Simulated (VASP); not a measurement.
# TaSi2 in VASP: notebook, part 3 of 3

VASP 6.6.1.

## 4. Relaxation of cell and atoms, r2SCAN

This run uses another cell than the first one, of 14.43 Å³/atom.

File POSCAR:

```
TaSi2
1.0
    4.7800000000      0.0000000000      0.0000000000
   -2.3900000000      4.1396014301      0.0000000000
    0.0000000000      0.0000000000      6.5640000000
Ta Si
3 6
Direct
    0.0000000000      0.5000000000      0.1666666667
    0.5000000000      0.5000000000      0.8333333333
    0.5000000000      0.0000000000      0.5000000000
    0.3333000000      0.1666500000      0.1666666667
    0.1666500000      0.8333500000      0.8333333333
    0.8333500000      0.6667000000      0.5000000000
    0.6667000000      0.8333500000      0.1666666667
    0.8333500000      0.1666500000      0.8333333333
    0.1666500000      0.3333000000      0.5000000000
```

File INCAR.step1:

```
PREC = Accurate
ENCUT = 600
ISMEAR = -1
SIGMA = 0.05
LREAL = F
LASPH = T
NELM = 80
GGA = PE
ALGO = Normal
EDIFF = 1E-4
LWAVE = T
LCHARG = F
```

File INCAR.step2:

```
PREC = Accurate
ENCUT = 600
EDIFF = 1E-6
ISMEAR = -1
SIGMA = 0.05
LREAL = F
LASPH = T
NELM = 80
ALGO = Normal
ISIF = 3
LWAVE = F
LCHARG = F
METAGGA = R2SCAN
LMIXTAU = T
IBRION = 2
NSW = 60
EDIFFG = -0.01
ISTART = 1
```

File KPOINTS:

```
Automatic mesh
0
Gamma
  7 7 4
```

Potentials or basis: VASP PAW PBE potentials, release 64 (Ta_pv, Si).

Command:

```bash
> cat potpaw_PBE.64/Ta_pv/POTCAR potpaw_PBE.64/Si/POTCAR > POTCAR
> cp INCAR.step1 INCAR
> mpirun -np 1 vasp_std > vasp.out
> cp INCAR.step2 INCAR
> mpirun -np 1 vasp_std > vasp.out
```

OUTCAR:

```text
PREC = Accurate
   ENCUT = 600
   EDIFF = 1E-6
   ISMEAR = -1
   LREAL = F
   LASPH = T
   NELM = 80
   ISIF = 3
   METAGGA = R2SCAN
   IBRION = 2
   NSW = 60
   EDIFFG = -0.01
   ISTART = 1

 ion  position               nearest neighbor table
   1  0.000  0.500  0.167-   6 2.59   9 2.59   8 2.59   5 2.59   4 2.76   7 2.76   4 2.76   7 2.76
                             7 2.76   4 2.76   3 3.24   3 3.24   2 3.24   2 3.24
   2  0.500  0.500  0.833-   6 2.59   9 2.59   7 2.59   4 2.59   5 2.76   8 2.76   5 2.76   8 2.76
                             8 2.76   5 2.76   3 3.24   3 3.24   1 3.24   1 3.24
   3  0.500  0.000  0.500-   4 2.59   7 2.59   5 2.59   8 2.59   9 2.76   6 2.76   9 2.76   6 2.76
                             9 2.76   6 2.76   2 3.24   1 3.24   2 3.24   1 3.24
   4  0.333  0.167  0.167-   9 2.59   5 2.59   3 2.59   2 2.59   7 2.76   1 2.76   1 2.76   1 2.76
                             7 2.76   7 2.76
   5  0.167  0.833  0.833-   6 2.59   4 2.59   3 2.59   1 2.59   8 2.76   2 2.76   2 2.76   2 2.76
                             8 2.76   8 2.76
   6  0.833  0.667  0.500-   5 2.59   7 2.59   1 2.59   2 2.59   9 2.76   3 2.76   3 2.76   3 2.76
[... 217 lines left out ...]
  in kB       -3.4293913     -3.4293913     19.6552037      0.0000000      0.0000000      0.0000000
  external PRESSURE =       4.2654737 kB  Pullay stress =       0.0000000 kB
[... 245 lines left out ...]
--------------------------------------- Ionic step        7  -------------------------------------------

 number of electron      56.9999997 magnetization

 Free energy of the ion-electron system (eV)
  ---------------------------------------------------
  ext. energy  EPLUGINS =         0.00000000
  ---------------------------------------------------
  free energy    TOTEN  =      -202.43964559 eV

  energy without entropy =     -202.41468912  energy(sigma->0) =     -202.42716735

 E-fermi :   9.3792     XC(G=0): -13.0021

 val. band max:        9.3759444936   @ k =   0.4286   0.1429   0.2500
 cond. band min:       9.3978260430   @ k =   0.4286   0.1429   0.0000
 fundamental gap:      0.0218815494
 Fermi energy:         9.3791876508

 k-point     1 :       0.0000    0.0000    0.0000
  band No.  band energies     occupation
      1     -26.2245      2.00000
      2     -26.2190      2.00000
      3     -26.2190      2.00000
      4     -26.1527      2.00000
      5     -26.1527      2.00000
      6     -26.0462      2.00000
[... 913 lines left out ...]
  FREE ENERGIE OF THE ION-ELECTRON SYSTEM (eV)
  ---------------------------------------------------
  free  energy   TOTEN  =      -202.4396455863 eV

  energy  without entropy=     -202.4146891187  energy(sigma->0) =     -202.42716735

 reached required accuracy - stopping structural energy minimisation
```

OUTCAR.step1:

```text
PREC = Accurate
   ENCUT = 600
   ISMEAR = -1
   LREAL = F
   LASPH = T
[... 1144 lines left out ...]
      2.39000      2.75987      3.28200         0.000000      0.788469     -0.000000
      1.19512      3.44974      1.09400         0.682834      0.394234     -0.000000
      3.58512      0.68986      5.47000         0.682834     -0.394234      0.000000
     -0.00000      1.37973      3.28200        -0.000000     -0.788469     -0.000000
 -----------------------------------------------------------------------------------
    total drift:                                0.000000     -0.000000      0.000000

  FREE ENERGIE OF THE ION-ELECTRON SYSTEM (eV)
  ---------------------------------------------------
  free  energy   TOTEN  =       -72.1085831377 eV

  energy  without entropy=      -72.0748796029  energy(sigma->0) =      -72.09173137
```

OSZICAR.step1:

```text
N       E                     dE             d eps       ncg     rms          rms(c)
DAV:   1     0.413923127222E+03    0.41392E+03   -0.30836E+04  1632   0.176E+03
DAV:   2    -0.521841432854E+02   -0.46611E+03   -0.45943E+03  1864   0.414E+02
DAV:   3    -0.738530266566E+02   -0.21669E+02   -0.21290E+02  2042   0.745E+01
DAV:   4    -0.743479286282E+02   -0.49490E+00   -0.47717E+00  2064   0.109E+01
DAV:   5    -0.743566653347E+02   -0.87367E-02   -0.87263E-02  2088   0.146E+00    0.319E+01
DAV:   6    -0.723575167425E+02    0.19991E+01   -0.89919E+00  2034   0.143E+01    0.147E+01
DAV:   7    -0.721327808197E+02    0.22474E+00   -0.49619E-01  2040   0.389E+00    0.443E+00
DAV:   8    -0.721091959353E+02    0.23585E-01   -0.50106E-02  2030   0.118E+00    0.468E-01
DAV:   9    -0.721086093610E+02    0.58657E-03   -0.32967E-03  2080   0.327E-01    0.246E-01
DAV:  10    -0.721085831377E+02    0.26223E-04   -0.48008E-04  1856   0.139E-01
   1 F= -.72108583E+02 E0= -.72091731E+02  d E =-.337035E-01
```

Wall time 39 min (1 thread of Intel Xeon Platinum 8259CL at 2.50GHz (Skylake/Cascade Lake), shared host); peak memory 0.39 GiB.

Results:

- Free energy: -202.4396 eV
- Relaxed volume: 14.42 Å³/atom
- Relaxed cell: a = 4.776 Å, b = 4.776 Å, c = 6.570 Å, α = 90.00°, β = 90.00°, γ = 120.00°
- Space group after relaxing (to 0.1 Å): P6_222 (No. 180)
- Energy gained by relaxing: 19.4 meV/atom
- Ionic steps: 7
- Pressure after relaxing: 0.0 GPa
- Band gap on the k mesh: zero (an odd number of electrons rules out a gap without spin polarisation)

The path:
| step | energy change (eV) | largest force (eV/Å) | pressure (GPa) | volume (Å³) |
| --- | --- | --- | --- | --- |
| 1 | 0.0000 | 0.8431 | 0.43 | 129.88 |
| 2 | -0.1404 | 0.3202 | -1.36 | 130.60 |
| 3 | -0.1505 | 0.1253 | -1.84 | 130.85 |
| 4 | -0.1472 | 0.1527 | 3.34 | 127.77 |
| 5 | -0.1720 | 0.0048 | 0.57 | 129.35 |
| 6 | -0.1735 | 0.0011 | -0.36 | 130.08 |
| 7 | -0.1743 | 0.0013 | -0.01 | 129.80 |

Final structure:
```yaml
crystal:
  lattice:
    - [4.77619, 0.00000, 0.00000]
    - [-2.38810, 4.13630, 0.00000]
    - [0.00000, 0.00000, 6.56998]
  atoms:
    - { symbol: Ta, position: [0.00000, 0.50000, 0.16667] }
    - { symbol: Ta, position: [0.50000, 0.50000, 0.83333] }
    - { symbol: Ta, position: [0.50000, 0.00000, 0.50000] }
    - { symbol: Si, position: [0.31729, 0.15864, 0.16667] }
    - { symbol: Si, position: [0.15864, 0.84136, 0.83333] }
    - { symbol: Si, position: [0.84136, 0.68271, 0.50000] }
    - { symbol: Si, position: [0.68271, 0.84136, 0.16667] }
    - { symbol: Si, position: [0.84136, 0.15864, 0.83333] }
    - { symbol: Si, position: [0.15864, 0.31729, 0.50000] }
```

Caveat: the PAW data sets were made with another functional, which shifts forces and pressure a little; spin-orbit coupling is left out, which moves the levels of the heavy elements; an odd number of electrons without spin polarisation forces a metal; a magnetic or distorted state may lie lower.

## 5. Single point, PBE

This run uses another cell than the first one, of 14.43 Å³/atom.

File INCAR:

```
SYSTEM = TaSi2
ALGO = Normal
EDIFF = 1E-6
ENCUT = 520
GGA = PE
ISIF = 2
ISMEAR = -1
LASPH = .TRUE.
LCHARG = .TRUE.
LELF = .TRUE.
LREAL = .FALSE.
LVHAR = .TRUE.
LWAVE = .FALSE.
NBANDS = 38
NELM = 60
PREC = Accurate
SIGMA = 0.05
```

File KPOINTS:

```
k-points
0
G
  7 7 4
  0 0 0
```

POSCAR is that of step 4.

Command:

```bash
> cat potpaw_PBE.64/Ta_pv/POTCAR potpaw_PBE.64/Si/POTCAR > POTCAR
> mpirun -np 1 vasp_std > vasp.out
```

It took 2.9 min on 1 thread of AMD EPYC 7R43 (Zen 3), shared host; peak memory 0.25 GiB.

Results (log left out):

```
Free energy            : -72.1068 eV
Pressure               : 3.6 GPa
Largest force          : 0.790 eV/Å
Band gap on the k mesh : zero (an odd number of electrons rules out a gap without spin polarisation)
```

Forces on the atoms (eV/Å):
```
Ta   0.000  0.000  0.000
Ta   0.000  0.000  0.000
Ta   0.000  0.000  0.000
Si  -0.684 -0.395  0.000
Si  -0.684  0.395  0.000
Si   0.000  0.790  0.000
Si   0.684  0.395  0.000
Si   0.684 -0.395  0.000
Si   0.000 -0.790  0.000
```

Stress tensor (GPa, compression positive):
```
2.65 0.00 0.00
0.00 2.65 0.00
0.00 0.00 5.55
```

Levels at points of the mesh, in eV from the Fermi level:
```csv
k point,band 27,band 28,band 29,band 30,band 31,band 32
"(0.00, 0.00, 0.00)",-2.28,-2.25,-1.80,0.55,3.13,3.13
"(0.00, 0.00, 0.50)",-2.04,-1.69,1.04,1.04,2.80,2.80
```

Caveat: the cell stands under pressure; spin-orbit coupling is left out, which moves the levels of the heavy elements; an odd number of electrons without spin polarisation forces a metal; a magnetic or distorted state may lie lower.

## 6. Single point, PBE (atoms moved at random)

File INCAR:

```
SYSTEM = TaSi2
PREC = Accurate ; ENCUT = 520
EDIFF = 1E-6 ; ISMEAR = -1
SIGMA = 0.05 ; LREAL = .False.
LASPH = .True. ; NELM = 100
ALGO = Normal ; ISIF = 2
LWAVE = .False. ; LCHARG = .False.
GGA = PE ; NBANDS = 38
```

File KPOINTS:

```
regular mesh
0
Gamma
  7 7 4
  0 0 0
```

File POSCAR:

```
TaSi2
1.0
    4.7800000000      0.0000000000      0.0000000000
   -2.3900000000      4.1396014301      0.0000000000
    0.0000000000      0.0000000000      6.5640000000
Ta Si
3 6
Direct
   -0.0005910000      0.4989600000      0.1658540000
    0.4904180000      0.5013370000      0.8301000000
    0.5090980000     -0.0047010000      0.5002570000
    0.3490050000      0.1761270000      0.1680730000
    0.1748700000      0.8373910000      0.8370380000
    0.8239580000      0.6549860000      0.4977260000
    0.6574160000      0.8280550000      0.1732030000
    0.8408000000      0.1612000000      0.8314000000
    0.1613240000      0.3286590000      0.4961040000
```

Potentials or basis: VASP PAW PBE potentials, release 64 (Ta_pv, Si).

Command:

```bash
> cat potpaw_PBE.64/Ta_pv/POTCAR potpaw_PBE.64/Si/POTCAR > POTCAR
> mpirun -np 1 vasp_std > vasp.out
```

Run time: 14 min. Hardware: 1 thread of AMD EPYC 7R43 (Zen 3), shared host; peak memory 0.47 GiB.

Results (log left out):

```
Free energy            : -71.8982 eV
Pressure               : 4.3 GPa
Largest force          : 1.413 eV/Å
Band gap on the k mesh : zero (an odd number of electrons rules out a gap without spin polarisation)
```

Forces on the atoms (eV/Å):
```
Ta   0.200  0.000 -0.119
Ta   0.970 -0.018  0.365
Ta  -1.208  0.014  0.255
Si  -1.018 -0.693 -0.055
Si  -1.045  0.350 -0.277
Si   0.348  1.031  0.215
Si   1.120  0.378 -0.775
Si   0.400 -0.232  0.271
Si   0.233 -0.829  0.120
```

Stress tensor (GPa, compression positive):
```
 3.66 -0.12 -0.26
-0.12  3.03  0.19
-0.26  0.19  6.32
```

Levels at points of the mesh, in eV from the Fermi level:
```
           k point  band 26  band 27  band 28  band 29  band 30  band 31  band 32  band 33
(0.00, 0.00, 0.00)    -2.26    -2.23    -2.15    -1.84     0.51     3.06     3.12     3.32
(0.00, 0.00, 0.50)    -2.14    -2.01    -1.59     0.99     1.03     2.73     2.85     3.05
```

Caveat: the cell differs from its parent crystal (atoms moved at random); the cell stands under pressure; spin-orbit coupling is left out, which moves the levels of the heavy elements; an odd number of electrons without spin polarisation forces a metal; a magnetic or distorted state may lie lower.

## 7. The runs side by side

```tsv
task	level	cell	cutoff (eV)	gap on the mesh (eV)	pressure (GPa)	relaxed volume (Å³/atom)	largest force (eV/Å)
single point	PBE	a = 4.800, b = 4.800, c = 6.608 Å, angles 90.0, 90.0, 120.0°, 9 atoms, atomic positions A	520	none	0.1	-	-
relaxation of cell and atoms	PBE	relaxed from a = 4.780, b = 4.780, c = 6.564 Å, angles 90.0, 90.0, 120.0°, 9 atoms, atomic positions B	600	none	0.1	14.66	-
relaxation of cell and atoms	r2SCAN	relaxed from a = 4.780, b = 4.780, c = 6.564 Å, angles 90.0, 90.0, 120.0°, 9 atoms, atomic positions B	600	none	0.0	14.42	-
single point	PBE	a = 4.780, b = 4.780, c = 6.564 Å, angles 90.0, 90.0, 120.0°, 9 atoms, atomic positions B	520	none	3.6	-	0.79
single point	PBE	a = 4.780, b = 4.780, c = 6.564 Å, angles 90.0, 90.0, 120.0°, 9 atoms, atomic positions C	520	none	4.3	-	1.41
```

Alike in all rows: potentials or basis VASP PAW PBE potentials, release 64 (Ta_pv, Si); no spin polarisation; k mesh 7 × 7 × 4; smearing fermi-dirac 0.05 eV.

Caveats: spin-orbit coupling is left out, which moves the levels of the heavy elements; an odd number of electrons without spin polarisation forces a metal; a magnetic or distorted state may lie lower; the cell stands under pressure (at least some runs); the PAW data sets were made with another functional, which shifts forces and pressure a little (at least some runs).

Absolute energies hang on the potentials; compare differences alone.

The gap in the log of VASP goes by the Fermi energy; the results here count the filled bands.